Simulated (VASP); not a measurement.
# B18N17 (a cell with a defect): single point with PBE

B18N17 (a cell with a defect):

```
B N
1.0
     7.46503    0.00000    0.00000
    -3.73252    6.46491    0.00000
     0.00000    0.00000    6.49548
B N
18 17
Direct
  0.16564 0.24659 0.25005
  0.16867 0.08456 0.74975
  0.16138 0.58084 0.25007
  0.16780 0.41848 0.75007
  0.16560 0.91936 0.25007
  0.16781 0.74979 0.75001
  0.49259 0.24647 0.25005
  0.50101 0.08470 0.74975
  0.49779 0.58383 0.24987
  0.50101 0.41677 0.74985
  0.49776 0.91427 0.24983
  0.50266 0.75156 0.75009
  0.83100 0.25072 0.25012
  0.83433 0.08319 0.74999
  0.83102 0.58061 0.25011
  0.83579 0.41812 0.75002
  0.82842 0.91439 0.24989
  0.83434 0.75160 0.75008
  0.05677 0.19528 0.74991
  0.60338 0.46737 0.24999
  0.05743 0.52894 0.75020
  0.27632 0.46759 0.24999
  0.05678 0.86195 0.74991
  0.27630 0.80905 0.24995
  0.39004 0.19525 0.74954
  0.60335 0.13633 0.24995
  0.39023 0.52893 0.75004
  0.39023 0.86175 0.74994
  0.60770 0.80403 0.24972
  0.72339 0.19536 0.74990
  0.94520 0.13611 0.25004
  0.72338 0.52849 0.75005
  0.94103 0.47068 0.25028
  0.72433 0.86239 0.75013
  0.94519 0.80944 0.25002
```

```
Program             : VASP 6.6.1
Task                : single point
Functional          : PBE
Potentials or basis : VASP PAW PBE potentials, release 64 (B, N)
Cutoff              : 520 eV
k mesh              : 1 × 1 × 1
Occupations         : fermi-dirac, width 0.01 eV
Spin                : no spin polarisation
```

```
Largest force : 0.020 eV/Å
```

Forces on the atoms (eV/Å):
```
B    0.015 -0.011 -0.001
B    0.003  0.001  0.001
B    0.001  0.004  0.001
B    0.003 -0.001 -0.002
B    0.001  0.020 -0.004
B   -0.001  0.002  0.001
B   -0.014 -0.011 -0.003
B    0.000 -0.002  0.001
B   -0.001  0.010  0.000
B   -0.001  0.000  0.001
B    0.010 -0.005  0.001
B    0.002  0.000 -0.001
B   -0.002 -0.005 -0.001
B    0.005  0.002  0.001
B   -0.008  0.003  0.000
B    0.002  0.003  0.002
B    0.001  0.001  0.001
B    0.003  0.001 -0.001
N   -0.003  0.005  0.001
N    0.000  0.002  0.002
N   -0.002 -0.001 -0.001
N   -0.001  0.003  0.000
N    0.002 -0.003  0.000
N    0.002 -0.004  0.002
N   -0.005 -0.003  0.002
N    0.003  0.003  0.002
N    0.001 -0.010  0.000
N   -0.007  0.008  0.000
N    0.004  0.002  0.004
N   -0.006 -0.007  0.000
N    0.000  0.002 -0.001
N   -0.007 -0.002 -0.002
N    0.002  0.000 -0.003
N   -0.005 -0.002 -0.002
N    0.004 -0.006  0.001
```

Levels at points of the mesh, in eV from the Fermi level:
```tsv
k point	band 65	band 66	band 67	band 68	band 69	band 70	band 71	band 72
(0.00, 0.00, 0.00)	-1.36	-1.12	-0.71	-0.02	0.02	3.61	4.36	4.46
```

It took 2 min on 1 thread of Intel Xeon 8481C, on a shared host, peak memory 0.35 GiB.

Caveat: the k points lie up to 0.97 Å⁻¹ apart, too coarse for converged energies, forces and pressures; the cell carries a net charge on a neutralising background, which shifts energy and pressure; the cell is charged against a uniform background, so pressure and absolute levels hang on convention.
